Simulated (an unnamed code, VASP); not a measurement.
# SnSe2 in VASP and in the unnamed code

POSCAR

```
SnSe2
1.0
    0.0000000000      3.4068553702      3.4068553702
    3.4068553702      0.0000000000      3.4068553702
    3.4068553702      3.4068553702      0.0000000000
Sn Se
1 2
Direct
    0.0000000000      0.0000000000      0.0000000000
    0.2500000000      0.2500000000      0.2500000000
    0.7500000000      0.7500000000      0.7500000000
```

The input INCAR.step1:

```
PREC     = Accurate       # precision mode
ENCUT    = 520            # plane-wave cutoff, eV
EDIFF    = 1E-5           # SCF threshold, eV
ISMEAR   = -1             # smearing method
SIGMA    = 0.02           # smearing width, eV
LREAL    = False          # projectors in reciprocal space
LASPH    = True           # aspherical terms in the spheres
NELM     = 100            # most SCF steps
ALGO     = Normal         # electronic algorithm
ISIF     = 2              # what is computed and relaxed
LWAVE    = True           # write WAVECAR
LCHARG   = False          # write CHGCAR
NBANDS   = 20             # bands
GGA      = PE             # functional
```

INCAR.step2

```
PREC     = Accurate       # precision mode
ENCUT    = 520            # plane-wave cutoff, eV
EDIFF    = 1E-7           # SCF threshold, eV
ISMEAR   = -1             # smearing method
SIGMA    = 0.02           # smearing width, eV
LREAL    = False          # projectors in reciprocal space
LASPH    = True           # aspherical terms in the spheres
NELM     = 100            # most SCF steps
ALGO     = Normal         # electronic algorithm
ISIF     = 2              # what is computed and relaxed
LWAVE    = False          # write WAVECAR
LCHARG   = False          # write CHGCAR
GGA      = PE             # functional
LHFCALC  = True           # exact exchange
HFSCREEN = 0.2079         # screening, 1/A
PRECFOCK = Normal       
NBANDS   = 20             # bands
ISTART   = 1
```

File KPOINTS:

```
Automatic mesh
0
Gamma
  4 4 4
```

Input for the unnamed code:

```yaml
crystal:
  lattice:
    - [0.0, 3.4068553702, 3.4068553702]
    - [3.4068553702, 0.0, 3.4068553702]
    - [3.4068553702, 3.4068553702, 0.0]
  atoms:
    - { symbol: Sn, position: [0.0, 0.0, 0.0] }
    - { symbol: Se, position: [0.25, 0.25, 0.25] }
    - { symbol: Se, position: [0.75, 0.75, 0.75] }
kpoints:
  mp_grid: { grid: [4, 4, 4] }
hamiltonian:
  xc: hse06
scf:
  occupations: { method: fermi_dirac, width: 0.02 }
  n_extra_bands: 4
output:
  forces: true
  stress: true
  eigenvalues: true
  write_density: true
  write_potential: true
  elf: true
  volumetric_format: npy
```

Alike in both runs: task single point; functional HSE06; k mesh 4 × 4 × 4; occupations fermi-dirac, width 0.02 eV; no spin polarisation.

|  | VASP | unnamed code |
| --- | --- | --- |
| version | VASP 6.6.1 | unnamed code |
| potentials or method | VASP PAW PBE potentials, release 64 (Sn_d, Se) | plane waves, PAW |
| plane-wave cutoff (eV) | 520 | 420 |
| valence electrons in the cell | 26 | 46 |

|  | VASP | unnamed code | unnamed code less VASP |
| --- | --- | --- | --- |
| pressure (GPa) | -1.2 | -1.1 | +0.13 |

VASP's potentials hold 26 valence electrons a cell and the unnamed code's 46, so a difference there can come from the potentials and not from the codes. The unnamed code's warnings: filled band counts differ across k points, stress exchange threshold loose, stress scf threshold loose.

The k mesh is coarse, so the values compare programs but aren't converged.

How long it took:

|  | VASP | unnamed code |
| --- | --- | --- |
| wall time | not given | 60 s |
| run on | 1 core | 4 threads |
| processor | AMD EPYC 7R13 (Zen 3) | Intel Xeon at 2.5 GHz (Skylake/Cascade Lake) |
| launch command | `mpirun -np 1 vasp_std > vasp.out` | `dft run input.yaml --threads 4 --pin off --max-ram 3686MiB --backend cpu --events-out ev --progress --plain --runs-dir out` |

Each time is that of a single run on a shared host, so it is rough. A run may also have computed things that aren't shown. The unnamed code was a development build. These times show the scale of the cost.
